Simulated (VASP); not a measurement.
A run of VASP 6.6.1:

File POSCAR:

```
SnO
1.0
    3.7986000000      0.0000000000      0.0000000000
    0.0000000000      3.7986000000      0.0000000000
    0.0000000000      0.0000000000      4.8408000000
Sn O
2 2
Direct
    0.5000000000      0.0000000000      0.2369000000
    0.0000000000      0.5000000000      0.7631000000
    0.0000000000      0.0000000000      0.0000000000
    0.5000000000      0.5000000000      0.0000000000
```

File INCAR.step1:

```
PREC = Accurate
ENCUT = 520
EDIFF = 1E-6
ISMEAR = 0
SIGMA = 0.01
LREAL = F
LASPH = T
NELM = 120
ALGO = Normal
ISIF = 2
LWAVE = F
LCHARG = T
GGA = PE
NBANDS = 28
GGA_COMPAT = F
NEDOS = 2001
LORBIT = 11
```

File KPOINTS.step1:

```
regular mesh
0
Gamma
  6 6 4
```

File INCAR.step2:

```
PREC = Accurate
ENCUT = 520
EDIFF = 1E-6
ISMEAR = -5
SIGMA = 0.01
LREAL = F
LASPH = T
NELM = 120
ALGO = Normal
ISIF = 2
LWAVE = F
LCHARG = F
GGA = PE
LORBIT = 11
NEDOS = 2001
ICHARG = 11
GGA_COMPAT = F
```

KPOINTS.step2

```
regular mesh
0
Gamma
  9 9 6
```

Potentials or basis: VASP PAW PBE potentials, release 64 (Sn_d, O).

The run is started by

```sh
$ cat potpaw_PBE.64/Sn_d/POTCAR potpaw_PBE.64/O/POTCAR > POTCAR
$ cp INCAR.step1 INCAR
$ cp KPOINTS.step1 KPOINTS
$ mpirun -np 1 vasp_std > vasp.out
$ cp INCAR.step2 INCAR
$ cp KPOINTS.step2 KPOINTS
$ mpirun -np 1 vasp_std > vasp.out
```

Hardware: 1 thread of Intel Xeon 8481C, with other jobs on the host.

Q: How long does it take, and how much memory?

A: Wall time 86 s on 1 thread of Intel Xeon 8481C (shared host), peak memory 0.22 GiB. Counts: k points 60.
